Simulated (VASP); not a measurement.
# Rh in VASP: a series of runs

The runs below take Rh through single point, relaxation of the atoms, with PBE.

Everything below comes from runs of VASP 6.6.1. Logs are shortened: lines on timing, memory, paths and dates and some standing lists are left out, and cuts for length are marked.

## (1) The cell of the first run

The cell holds a slab with vacuum, 16 atoms: a = 5.416 Å, b = 5.416 Å, c = 25.771 Å, α = 90.00°, β = 90.00°, γ = 90.00°.

## (2) Single point, PBE

INCAR reads:

```
SYSTEM = Rh
  PREC = Accurate
  ENCUT = 520
  EDIFF = 1E-6
  ISMEAR = 0
  SIGMA = 0.1
  LREAL = Auto
  LASPH = .True.
  NELM = 60
  ALGO = Normal
  ISIF = 2
  LWAVE = .False.
  LCHARG = .False.
  LDIPOL = .True.
  IDIPOL = 3
  DIPOL = 0.5 0.5 0.422
  GGA = PE
  NBANDS = 134
  LUSENCCL = .False.
```

KPOINTS reads:

```
regular mesh
0
Gamma
  4 4 1
  0 0 0
```

POSCAR reads:

```
Rh
1.0
    5.4163401145      0.0000000000      0.0000000000
    0.0000000000      5.4163401145      0.0000000000
    0.0000000000      0.0000000000     25.7712962362
Rh
16
Direct
    0.2500000000      0.2500000000      0.3104228800
    0.2500000000      0.7500000000      0.3104228800
    0.7500000000      0.2500000000      0.3104228800
    0.7500000000      0.7500000000      0.3104228800
    0.5000000000      0.5000000000      0.3847290148
    0.5000000000      0.0000000000      0.3847290148
    0.0000000000      0.5000000000      0.3847290148
    0.0000000000      0.0000000000      0.3847290148
    0.7500087409      0.7499861624      0.4571299343
    0.7499862063      0.2499976066      0.4573876437
    0.2499582500      0.7500102651      0.4582692939
    0.2499629822      0.2498969685      0.4597659212
    0.0039154407      0.0019004781      0.5334693321
    0.0039307640      0.4980638849      0.5334597217
    0.4960905508      0.0019741217      0.5334517730
    0.4960936338      0.4980022950      0.5334247870
```

Potentials or basis: VASP PAW PBE potentials, release 64 (Rh_pv).

On the command line:

```sh
$ cat potpaw_PBE.64/Rh_pv/POTCAR > POTCAR
$ mpirun -np 1 vasp_std > vasp.out
```

OUTCAR:

```text
SYSTEM = Rh
   PREC = Accurate
   ENCUT = 520
   EDIFF = 1E-6
   ISMEAR = 0
   LREAL = Auto
   LASPH = .True.
   NELM = 60
   ISIF = 2
   GGA = PE

 ion  position               nearest neighbor table
   1  0.250  0.250  0.310-   2 2.71   3 2.71   2 2.71   3 2.71   7 2.71   8 2.71   5 2.71   6 2.71

   2  0.250  0.750  0.310-   1 2.71   4 2.71   1 2.71   4 2.71   7 2.71   8 2.71   5 2.71   6 2.71

   3  0.750  0.250  0.310-   1 2.71   4 2.71   4 2.71   1 2.71   7 2.71   8 2.71   5 2.71   6 2.71
[... 23 lines left out ...]
  15  0.496  0.002  0.533-  13 2.67  12 2.68  16 2.69  11 2.72  16 2.73  10 2.75  13 2.75   9 2.76

  16  0.496  0.498  0.533-  14 2.67  12 2.68  15 2.69  11 2.72  15 2.73  10 2.75  14 2.75   9 2.76

  LATTYP: Found a simple tetragonal cell.
 ALAT       =     5.4163401145
 C/A-ratio  =     4.7580646140

  Lattice vectors:

 A1 = (   5.4163401145,   0.0000000000,   0.0000000000)
 A2 = (   0.0000000000,   5.4163401145,   0.0000000000)
 A3 = (   0.0000000000,   0.0000000000,  25.7712962362)

Analysis of symmetry for initial positions (statically):
=====================================================================
 Subroutine PRICEL returns:
 Original cell was already a primitive cell.

 Routine SETGRP: Setting up the symmetry group for a
 simple tetragonal supercell.

 Subroutine GETGRP returns: Found  1 space group operations
 (whereof  1 operations were pure point group operations)
 out of a pool of 16 trial point group operations.

The static configuration has the point symmetry C_1 .

Analysis of symmetry for dynamics (positions and initial velocities):
=====================================================================
 Subroutine PRICEL returns:
 Original cell was already a primitive cell.

 Routine SETGRP: Setting up the symmetry group for a
 simple tetragonal supercell.

 Subroutine GETGRP returns: Found  1 space group operations
 (whereof  1 operations were pure point group operations)
 out of a pool of 16 trial point group operations.

The dynamic configuration has the point symmetry C_1 .

 Subroutine INISYM returns: Found  1 space group operations
 (whereof  1 operations are pure point group operations),
 and found     1 'primitive' translations

----------------------------------------------------------------------------------------

                                     Primitive cell

  volume of cell :     756.0458

  direct lattice vectors                    reciprocal lattice vectors
     5.416340114  0.000000000  0.000000000     0.184626515  0.000000000  0.000000000
     0.000000000  5.416340114  0.000000000     0.000000000  0.184626515  0.000000000
     0.000000000  0.000000000 25.771296236     0.000000000  0.000000000  0.038802860

  length of vectors
     5.416340114  5.416340114 25.771296236     0.184626515  0.184626515  0.038802860

  position of ions in fractional coordinates (direct lattice)
     0.250000000  0.250000000  0.310422880
     0.250000000  0.750000000  0.310422880
     0.750000000  0.250000000  0.310422880
     0.750000000  0.750000000  0.310422880
     0.500000000  0.500000000  0.384729015
     0.500000000  0.000000000  0.384729015
[... 8 lines left out ...]
     0.496090551  0.001974122  0.533451773
     0.496093634  0.498002295  0.533424787

  ion indices of the primitive-cell ions
   primitive index   ion index
                 1           1
                 2           2
                 3           3
                 4           4
                 5           5
                 6           6
[... 8 lines left out ...]
                15          15
                16          16

----------------------------------------------------------------------------------------

 KPOINTS: regular mesh

Automatic generation of k-mesh.
 Grid dimensions read from file:
 generate k-points for:    4    4    1

 Generating k-lattice:

  Cartesian coordinates                     Fractional coordinates (reciprocal lattice)
     0.046156629  0.000000000  0.000000000     0.250000000  0.000000000  0.000000000
     0.000000000  0.046156629  0.000000000     0.000000000  0.250000000  0.000000000
     0.000000000  0.000000000  0.038802860     0.000000000  0.000000000  1.000000000

  Length of vectors
     0.046156629  0.046156629  0.038802860

  Shift w.r.t. Gamma in fractional coordinates (k-lattice)
     0.000000000  0.000000000  0.000000000

 Subroutine IBZKPT returns following result:
 ===========================================

 Found     10 irreducible k-points:

 Following reciprocal coordinates:
            Coordinates               Weight
  0.000000  0.000000  0.000000      1.000000
  0.250000  0.000000  0.000000      2.000000
  0.000000  0.250000  0.000000      2.000000
  0.500000  0.000000  0.000000      1.000000
  0.000000  0.500000  0.000000      1.000000
  0.250000  0.250000  0.000000      2.000000
 -0.250000  0.250000  0.000000      2.000000
  0.500000  0.250000  0.000000      2.000000
 -0.250000  0.500000  0.000000      2.000000
  0.500000  0.500000  0.000000      1.000000
   k-points           NKPTS =     10   k-points in BZ     NKDIM =     10   number of bands    NBANDS=    134
   number of dos      NEDOS =    301   number of ions     NIONS =     16
   total plane-waves  NPLWV = 307200
   dimension x,y,z NGX =    40 NGY =   40 NGZ =  192
   dimension x,y,z NGXF=    80 NGYF=   80 NGZF=  384
   ions per type =              16
   NGX,Y,Z   is equivalent  to a cutoff of  12.28, 12.28, 12.39 a.u.
   NGXF,Y,Z  is equivalent  to a cutoff of  24.55, 24.55, 24.77 a.u.
 SYSTEM =  Rh
   PREC   = accura    normal or accurate (medium, high low for compatibility)
   ISTART =      0    job   : 0-new  1-cont  2-samecut
   ICHARG =      2    charge: 1-file 2-atom 10-const
   ISPIN  =      1    spin polarized calculation?
   LNONCOLLINEAR =      F non collinear calculations
   LSORBIT =      F    spin-orbit coupling
   LASPH  =      T    aspherical Exc in radial PAW
   ENCUT  =  520.0 eV  38.22 Ry    6.18 a.u.  10.07 10.07 47.92*2*pi/ulx,y,z
   NELM   =     60;   NELMIN=  2; NELMDL= -5     # of ELM steps
   EDIFF  = 0.1E-05   stopping-criterion for ELM
   LREAL  =      T    real-space projection
   EDIFFG = 0.1E-04   stopping-criterion for IOM
   NSW    =      0    number of steps for IOM
   IBRION =     -1    ionic relax: 0-MD 1-quasi-New 2-CG
   NFREE  =      0    steps in history (QN), initial steepest desc. (CG)
   ISIF   =      2    stress and relaxation
   ISYM   =      2    0-nonsym 1-usesym 2-fastsym
   POTIM  = 0.5000    time-step for ionic-motion
   TEBEG  =    0.0;   TEEND  =   0.0 temperature during run
   PSTRESS=    0.0 pullay stress
   NELECT =     240.0000    total number of electrons
   NUPDOWN=      -1.0000    fix difference up-down
   EMIN   =  10.00;   EMAX   =-10.00  energy-range for DOS
   EFERMI =   0.00;   METHOD = LEGACY
   ISMEAR =     0;   SIGMA  =   0.10  broadening in eV -4-tet -1-fermi 0-gaus
   EFERMI_NEDOS =   21; number of points for ismear=-14 and -15
   IALGO  =     38    algorithm
   IMIX   =      4    mixing-type and parameters
     AMIX     =   0.40;   BMIX     =  1.00
     AMIX_MAG =   1.60;   BMIX_MAG =  1.00
  volume/ion in A,a.u.               =      47.25       318.88
  Fermi-wavevector in a.u.,A,eV,Ry     =   1.116767  2.110383 16.968755  1.247168
  Thomas-Fermi vector in A             =   2.253384
   LORBIT       =      0    0 simple, 1 ext, 2 COOP (PROOUT), +10 PAW based schemes
   GGA     = PE    functional components
   LHFCALC =     F    Hartree Fock is set to
   AEXX    =    0.0000 exact exchange contribution
   IVDW    =     0    specifies the selected vdW correction
   LEPSILON=     F    determine dielectric tensor
   LRPA    =     F    only Hartree local field effects (RPA)
 non-spin polarized calculation
 Gauss-broadening in eV      SIGMA  =   0.10
  energy-cutoff  :      520.00
  volume of cell :      756.05
 maximum number of plane-waves:     20392
   NGX = 21   NGY = 21   NGZ = 95

 dipolmoment           0.000000      0.000000     -0.000003 electrons x Angstroem

 number of electron     240.0000093 magnetization

 dipolmoment           0.000000      0.000000      0.000066 electrons x Angstroem

 Free energy of the ion-electron system (eV)
  ---------------------------------------------------
  ext. energy  EPLUGINS =         0.00000000
  ---------------------------------------------------
  free energy    TOTEN  =      -107.09900493 eV

  energy without entropy =     -106.94348511  energy(sigma->0) =     -107.02124502

 E-fermi :  -0.1409     XC(G=0):  -4.9146

 val. band max:       -0.1463149610   @ k =   0.5000   0.0000   0.0000
 cond. band min:      -0.1074726384   @ k =   0.0000   0.0000   0.0000
 fundamental gap:      0.0388423225
 Fermi energy:        -0.1408866642

 k-point     1 :       0.0000    0.0000    0.0000
  band No.  band energies     occupation
      1     -47.1315      2.00000
      2     -47.1291      2.00000
      3     -47.1141      2.00000
      4     -47.1126      2.00000
      5     -47.1009      2.00000
      6     -47.1001      2.00000
[... 1339 lines left out ...]
    131       0.4648      0.00000
    132       0.4789      0.00000
 [bands above 132 left out]

------------------------ aborting loop because EDIFF is reached ----------------------------------------

 vacuum level on the upper side and lower side of the slab       (xc-potential included)        -0.175        -0.176

  FORCE on cell =-STRESS in cart. coord.  units (eV):
  Direction    XX          YY          ZZ          XY          YZ          ZX
  --------------------------------------------------------------------------------------
  -------------------------------------------------------------------------------------
  Total      -14.3972389    -14.4598798     -7.1309987     -0.0002075      0.0032864      0.0007344
  in kB      -30.5099626    -30.6427082    -15.1116825     -0.0004398      0.0069645      0.0015564
  external PRESSURE =     -25.4214511 kB  Pullay stress =       0.0000000 kB

 VOLUME and BASIS-vectors are now :
 -----------------------------------------------------------------------------
  energy-cutoff  :      520.00
  volume of cell :      756.05
      direct lattice vectors                 reciprocal lattice vectors
     5.416340114  0.000000000  0.000000000     0.184626515  0.000000000  0.000000000
     0.000000000  5.416340114  0.000000000     0.000000000  0.184626515  0.000000000
     0.000000000  0.000000000 25.771296236     0.000000000  0.000000000  0.038802860

 POSITION                                       TOTAL-FORCE (eV/Angst)
 -----------------------------------------------------------------------------------
      1.35409      1.35409      8.00000         0.000149      0.000110      0.447233
      1.35409      4.06226      8.00000        -0.000057     -0.000190      0.436207
      4.06226      1.35409      8.00000        -0.000149     -0.000147      0.441315
      4.06226      4.06226      8.00000         0.000029      0.000040      0.464111
      2.70817      2.70817      9.91497        -0.100537     -0.047567     -0.566687
      2.70817      0.00000      9.91497        -0.100006      0.046574     -0.567620
[... 8 lines left out ...]
      2.68700      0.01069     13.74774         0.266603     -0.137623     -0.576040
      2.68701      2.69735     13.74705         0.266727      0.137257     -0.573205
 -----------------------------------------------------------------------------------
    total drift:                               -0.000141      0.000321     -0.005652

  FREE ENERGIE OF THE ION-ELECTRON SYSTEM (eV)
  ---------------------------------------------------
  free  energy   TOTEN  =      -107.0990049252 eV

  energy  without entropy=     -106.9434851058  energy(sigma->0) =     -107.02124502

 vacuum level on the upper side and lower side of the slab         4.791         4.791
```

It took 7.9 min on 1 × NVIDIA H100 80GB with 1 thread of Intel Xeon Platinum 8481C at 2.70GHz (Sapphire Rapids), shared host; peak memory 1.8 GiB.

Results:

* Free energy: -107.0990 eV
* Largest force: 1.037 eV/Å
* Band gap on the k mesh: zero (bands 120 and 121 overlap by 0.85 eV)

Forces in eV/Å, atoms in the order of the input:
```
Rh   0.000  0.000  0.447
Rh   0.000  0.000  0.436
Rh   0.000  0.000  0.441
Rh   0.000  0.000  0.464
Rh  -0.101 -0.048 -0.567
Rh  -0.100  0.047 -0.568
Rh   0.100 -0.048 -0.567
Rh   0.099  0.047 -0.569
Rh  -0.001  0.001  1.037
Rh   0.001  0.000  0.931
Rh   0.002 -0.002  0.645
Rh   0.001  0.005  0.174
Rh  -0.267 -0.135 -0.578
Rh  -0.267  0.135 -0.577
Rh   0.267 -0.138 -0.576
Rh   0.267  0.137 -0.573
```

## (3) Relaxation of the atoms, PBE

This run uses another cell than the first one.

INCAR reads:

```
SYSTEM = Rh
PREC = Accurate ; ENCUT = 520
EDIFF = 1E-6 ; ISMEAR = 0
SIGMA = 0.1 ; LREAL = Auto
LASPH = .True. ; NELM = 60
ALGO = Normal ; ISIF = 2
LWAVE = .False. ; LCHARG = .False.
LDIPOL = .True. ; IDIPOL = 3
DIPOL = 0.5 0.5 0.500 ; GGA = PE
IBRION = 2 ; NSW = 90
EDIFFG = -0.03 ; LUSENCCL = .False.
```

KPOINTS is that of step 2.

POSCAR reads:

```
Rh
1.0
    5.4163401145      0.0000000000      0.0000000000
    0.0000000000      5.4163401145      0.0000000000
    0.0000000000      0.0000000000     21.7448962362
Rh
16
Selective dynamics
Direct
    0.2500000000      0.2500000000      0.3679024224  F F F
    0.2500000000      0.7500000000      0.3679024224  F F F
    0.7500000000      0.2500000000      0.3679024224  F F F
    0.7500000000      0.7500000000      0.3679024224  F F F
    0.5000000000      0.5000000000      0.4559674741  F F F
    0.5000000000      0.0000000000      0.4559674741  F F F
    0.0000000000      0.5000000000      0.4559674741  F F F
    0.0000000000      0.0000000000      0.4559674741  F F F
    0.7500000000      0.7500000000      0.5440325259  T T T
    0.7500000000      0.2500000000      0.5440325259  T T T
    0.2500000000      0.7500000000      0.5440325259  T T T
    0.2500000000      0.2500000000      0.5440325259  T T T
    0.0000000000      0.0000000000      0.6320975776  T T T
    0.0000000000      0.5000000000      0.6320975776  T T T
    0.5000000000      0.0000000000      0.6320975776  T T T
    0.5000000000      0.5000000000      0.6320975776  T T T
```

Potentials or basis: VASP PAW PBE potentials, release 64 (Rh_pv).

On the command line:

```sh
$ cat potpaw_PBE.64/Rh_pv/POTCAR > POTCAR
$ mpirun -np 1 vasp_std > vasp.out
```

Run time: 16 min. Hardware: 1 × NVIDIA H100 80GB with 1 thread of Intel Xeon Platinum 8481C at 2.70GHz (Sapphire Rapids), shared host; peak memory 1.6 GiB.

The run converged. Its results:

```
Free energy               : -107.2531 eV
Energy gained by relaxing : 4.2 meV/atom
Ionic steps               : 7
Band gap on the k mesh    : zero (bands 120 and 121 overlap by 0.74 eV)
```

Step by step:
```
step  energy change (eV)  largest force on free atoms (eV/Å)  pressure (GPa)
   1              0.0000                              0.4743           -3.07
   2             -0.0540                              0.2014           -2.82
   3             -0.0590                              0.0828           -2.70
   4             -0.0614                              0.0695           -2.64
   5             -0.0661                              0.0319           -2.48
   6             -0.0636                              0.0561           -2.14
   7             -0.0671                              0.0033           -2.37
```

Final structure:
```
Rh
1.0
     5.41634    0.00000    0.00000
     0.00000    5.41634    0.00000
     0.00000    0.00000   21.74490
Rh
16
Direct
  0.25000 0.25000 0.36790
  0.25000 0.75000 0.36790
  0.75000 0.25000 0.36790
  0.75000 0.75000 0.36790
  0.50000 0.50000 0.45597
  0.50000 0.00000 0.45597
  0.00000 0.50000 0.45597
  0.00000 0.00000 0.45597
  0.75000 0.75000 0.54443
  0.75000 0.25000 0.54443
  0.25000 0.75000 0.54443
  0.25000 0.25000 0.54443
  0.00000 0.00000 0.62932
  0.00000 0.50000 0.62932
  0.50000 0.00000 0.62932
  0.50000 0.50000 0.62932
```

Levels at points of the mesh, in eV from the Fermi level:
| k point | band 118 | band 119 | band 120 | band 121 | band 122 | band 123 |
| --- | --- | --- | --- | --- | --- | --- |
| (0.00, 0.00, 0.00) | 0.29 | 0.29 | 0.42 | 0.45 | 0.45 | 0.46 |
| (0.50, 0.00, 0.00) | -0.29 | -0.01 | -0.01 | 0.09 | 0.09 | 0.12 |
| (0.50, 0.50, 0.00) | -0.90 | -0.90 | -0.90 | -0.33 | -0.33 | -0.33 |

The gap in the log of VASP goes by the Fermi energy; the results here count the filled bands.